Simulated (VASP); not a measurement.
A run of VASP 6.6.1:

The input INCAR:

```
SYSTEM = TiHg
PREC = Accurate
ENCUT = 400
EDIFF = 1E-8
ISMEAR = -1
SIGMA = 0.08
LREAL = .False.
LASPH = .True.
NELM = 120
ALGO = Normal
ISIF = 2
LWAVE = .False.
LCHARG = .False.
LEFG = .True.
NBANDS = 19
GGA_COMPAT = .False.
```

File KPOINTS:

```
Automatic mesh
0
Gamma
  14 14 10
  0 0 0
```

POSCAR

```
TiHg
1.0
    3.0691800000      0.0000000000      0.0000000000
    0.0000000000      3.0691800000      0.0000000000
    0.0000000000      0.0000000000      4.0410000000
Ti Hg
1 1
Direct
    0.5000000000      0.5000000000      0.5000000000
    0.0000000000      0.0000000000      0.0000000000
```

Potentials or basis: VASP PAW LDA potentials, release 64 (Ti_sv, Hg).

Launch:

```bash
$ cat potpaw_LDA.64/Ti_sv/POTCAR potpaw_LDA.64/Hg/POTCAR > POTCAR
$ mpirun -np 1 vasp_std > vasp.out
```

Hardware: 1 thread of Intel Xeon 8481C, with other jobs on the host.

Problem. How long does it take, and how much memory?

Solution. Run time: 68 s on 1 thread of Intel Xeon 8481C, with other jobs on the host, peak memory 0.21 GiB. Counts: scf iterations 15, k points 216.
